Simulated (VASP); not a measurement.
Set up this calculation in VASP 6.6.1, as the native input.

- Task: single point
- Functional: r2SCAN
- Potentials or basis: VASP PAW PBE potentials, release 64 (N, B, Sb)
- Cutoff: 660 eV
- k mesh: 10 × 10 × 10
- Occupations: fermi-dirac, width 0.02 eV
- Spin: no spin polarisation
- Dipole correction: no
- Further INCAR settings: ALGO = Normal; EDIFF = 1e-06; NBANDS = 21

Crystal: B3Sb2N.

```
N B Sb
1.0
    -1.69833    1.69833    7.16952
     1.69833   -1.69833    7.16952
     1.69833    1.69833   -7.16952
N B Sb
1 3 2
Direct
  0.00000 0.00000 0.00000
  0.55790 0.05790 0.50000
  0.25000 0.75000 0.50000
  0.94210 0.44210 0.50000
  0.65454 0.65454 0.00000
  0.34546 0.34546 0.00000
```

One way to write it, as run:

POSCAR

```
B3Sb2N
1.0
   -1.6983340847      1.6983340847      7.1695155551
    1.6983340847     -1.6983340847      7.1695155551
    1.6983340847      1.6983340847     -7.1695155551
N B Sb
1 3 2
Direct
    0.0000000000      0.0000000000      0.0000000000
    0.5578995056      0.0578995056      0.5000000000
    0.2500000000      0.7500000000      0.5000000000
    0.9421004944      0.4421004944      0.5000000000
    0.6545415385      0.6545415385      0.0000000000
    0.3454584615      0.3454584615      0.0000000000
```

INCAR.step1

```
SYSTEM = B3Sb2N
ALGO = Normal
EDIFF = 1E-5
ENCUT = 660
GGA = PE
GGA_COMPAT = .False.
ISMEAR = -1
LASPH = .True.
LCHARG = .False.
LREAL = .False.
LWAVE = .True.
NBANDS = 21
NELM = 120
PREC = Accurate
SIGMA = 0.02
```

INCAR.step2

```
SYSTEM = B3Sb2N
ALGO = Normal
EDIFF = 1E-6
ENCUT = 660
GGA_COMPAT = .False.
ISIF = 2
ISMEAR = -1
ISTART = 1
LASPH = .True.
LCHARG = .False.
LMIXTAU = .True.
LREAL = .False.
LWAVE = .False.
METAGGA = R2SCAN
NBANDS = 21
NELM = 120
PREC = Accurate
SIGMA = 0.02
```

KPOINTS

```
k-points
0
Gamma
  10 10 10
  0 0 0
```

Potentials or basis: VASP PAW PBE potentials, release 64 (N, B, Sb).

Run with:

```console
$ cat potpaw_PBE.64/N/POTCAR potpaw_PBE.64/B/POTCAR potpaw_PBE.64/Sb/POTCAR > POTCAR
$ cp INCAR.step1 INCAR
$ mpirun -np 1 vasp_std > vasp.out
$ cp INCAR.step2 INCAR
$ mpirun -np 1 vasp_std > vasp.out
```

Results of the run:

```yaml
Pressure: 0.7 GPa
Largest_force: 0.087 eV/Å
Band_gap_on_the_k_mesh: zero (bands 12 and 13 overlap by 0.28 eV)
```

Caveat: semilocal functionals underestimate gaps, and a narrow one can read as zero; the PAW data sets were made with another functional, which shifts forces and pressure a little; spin-orbit coupling is left out, which moves the levels of the heavy elements.

Run time: 75 min on 1 thread of Oxide Virtual Turin-like Processor (shared host), peak memory 0.77 GiB.
